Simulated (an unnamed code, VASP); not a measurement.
**Two plane-wave programs on CuRu2**

INCAR

```
SYSTEM = CuRu2
ALGO     = Normal         ! electronic algorithm
EDIFF    = 1E-6           ! SCF threshold, eV
EDIFFG   = -0.04          ! ionic threshold
ENCUT    = 600            ! plane-wave cutoff, eV
GGA      = PE             ! functional
IBRION   = 2              ! ionic algorithm
ISIF     = 3              ! what is computed and relaxed
ISMEAR   = 0              ! smearing method
LASPH    = .True.         ! aspherical terms in the spheres
LCHARG   = .False.        ! write CHGCAR
LREAL    = .False.        ! projectors in reciprocal space
LWAVE    = .False.        ! write WAVECAR
NELM     = 80             ! most SCF steps
NSW      = 90             ! ionic steps
PREC     = Accurate       ! precision mode
SIGMA    = 0.1            ! smearing width, eV
```

File KPOINTS:

```
k-points
0
Gamma
  4 4 4
  0 0 0
```

The input POSCAR:

```
CuRu2
1.0
    0.0000000000      3.4220271500      3.4220271500
    3.4220271500      0.0000000000      3.4220271500
    3.4220271500      3.4220271500      0.0000000000
Cu Ru
2 4
Direct
    0.5000000000      0.5000000000      0.5000000000
    0.7500000000      0.7500000000      0.7500000000
    0.1250000000      0.1250000000      0.1250000000
    0.6250000000      0.1250000000      0.1250000000
    0.1250000000      0.6250000000      0.1250000000
    0.1250000000      0.1250000000      0.6250000000
```

Input for the unnamed code:

```yaml
crystal:
  lattice:
    - [0.0, 3.42202715, 3.42202715]
    - [3.42202715, 0.0, 3.42202715]
    - [3.42202715, 3.42202715, 0.0]
  atoms:
    - { symbol: Cu, position: [0.5, 0.5, 0.5] }
    - { symbol: Cu, position: [0.75, 0.75, 0.75] }
    - { symbol: Ru, position: [0.125, 0.125, 0.125] }
    - { symbol: Ru, position: [0.625, 0.125, 0.125] }
    - { symbol: Ru, position: [0.125, 0.625, 0.125] }
    - { symbol: Ru, position: [0.125, 0.125, 0.625] }
basis:
  ecutwfc: 420
kpoints:
  mp_grid: { grid: [4, 4, 4] }
hamiltonian:
  xc: pbe
scf:
  occupations: { method: gaussian, width: 0.1 }
  lower_state_search: "off"
output:
  forces: true
  stress: true
  eigenvalues: true
relax:
  adjacent_minimum: "off"
  f_tol: 0.04
  max_steps: 70
  cell: { stress_tol: 0.4 }
```

Change from the starting cell: species swapped into the CeAl2 type (Fd-3m, No. 227).

Alike in both runs: task relaxation of cell and atoms; functional PBE; k mesh 4 × 4 × 4; occupations gaussian, width 0.1 eV; no spin polarisation.

|  | VASP | unnamed code |
| --- | --- | --- |
| version | VASP 6.6.1 | unnamed code |
| potentials or method | VASP PAW PBE potentials, release 64 (Cu, Ru_pv) | scalar-relativistic, plane waves, PAW |
| plane-wave cutoff (eV) | 600 | 420 |
| valence electrons in the cell | 78 | 102 |

|  | VASP | unnamed code | unnamed code less VASP |
| --- | --- | --- | --- |
| gap on the k mesh at the Fermi level, each at its own relaxed structure (eV) | none | none | - |
| relaxed volume (Å³/atom) | 14.89 | 14.85 | -0.034 |
| relaxed length of the cell vector where the two differ most in proportion (Å) | 5.017 | 5.014 | -0.0038 |

A gap of «none» marks a metal or a gap that the smearing closes. VASP's potentials hold 78 valence electrons a cell and the unnamed code's 102, so a difference there can come from the potentials and not from the codes.

The k mesh is coarse, so the values compare programs but aren't converged.

How long it took:

|  | unnamed code | VASP |
| --- | --- | --- |
| wall time | 12 s | not given |
| run on | 1 thread | 1 core |
| processor | Arm Neoverse V2 | Intel Xeon 6975P-C (Granite Rapids) |
| launch command | `dft run input.yaml --threads 1 --pin off --max-ram 2560MiB --backend cpu --events-out ev --progress --plain --runs-dir out` | `mpirun -np 1 vasp_std > vasp.out` |

Each run was timed once on a shared host, so it is rough. The unnamed code's time covers its whole relaxation, of 5 steps. The unnamed code was a development build. These times show the scale of the cost.
